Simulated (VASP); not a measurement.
Set up this calculation in VASP 6.6.1, as the native input.

```yaml
Task: single point
Functional: PBE
Potentials_or_basis: VASP PAW PBE potentials, release 64 (C)
Cutoff: 520 eV
k_mesh: 1 × 1 × 31
Occupations: gaussian, width 0.05 eV
Spin: no spin polarisation
Dipole_correction: no
Further_INCAR_settings: LREAL = Auto; ALGO = Normal; EDIFF = 1e-06; NBANDS = 56
```

The structure of C lies in POSCAR:

```
C
1.0
   15.2000000000      0.0000000000      0.0000000000
    0.0000000000     15.6000000000      0.0000000000
    0.0000000000      0.0000000000      2.4665450957
C
20
Direct
    0.7187764795      0.5453100076      0.5000000000
    0.6496604789      0.6619528829      1.0000000000
    0.5233792622      0.7167352614      0.5000000000
    0.3881679619      0.6887321367      1.0000000000
    0.2956726992      0.5886397505      0.5000000000
    0.2812235205      0.4546899924      1.0000000000
    0.3503395211      0.3380471171      0.5000000000
    0.4766207378      0.2832647386      1.0000000000
    0.6118320381      0.3112678633      0.5000000000
    0.7043273008      0.4113602495      1.0000000000
    0.7043273008      0.5886397505      1.0000000000
    0.6118320381      0.6887321367      0.5000000000
    0.4766207378      0.7167352614      1.0000000000
    0.3503395211      0.6619528829      0.5000000000
    0.2812235205      0.5453100076      1.0000000000
    0.2956726992      0.4113602495      0.5000000000
    0.3881679619      0.3112678633      1.0000000000
    0.5233792622      0.2832647386      0.5000000000
    0.6496604789      0.3380471171      1.0000000000
    0.7187764795      0.4546899924      0.5000000000
```

These files were run (other wordings do the same):

INCAR

```
ALGO = Normal
EDIFF = 1E-6
ENCUT = 520
GGA = PE
ISIF = 2
ISMEAR = 0
LASPH = T
LCHARG = F
LREAL = Auto
LWAVE = F
NBANDS = 56
NELM = 100
PREC = Accurate
SIGMA = 0.05
```

KPOINTS

```
k-points
0
Gamma
  1 1 31
```

Potentials or basis: VASP PAW PBE potentials, release 64 (C).

Launch:

```bash
$ cat potpaw_PBE.64/C/POTCAR > POTCAR
$ mpirun -np 1 vasp_std > vasp.out
```

Results of the run:

```yaml
Largest_force: 0.209 eV/Å
Band_gap_on_the_k_mesh: 0.29 eV, direct
```

It took 25 min on 1 thread of AMD EPYC 7R13, with other jobs on the host, peak memory 0.68 GiB.
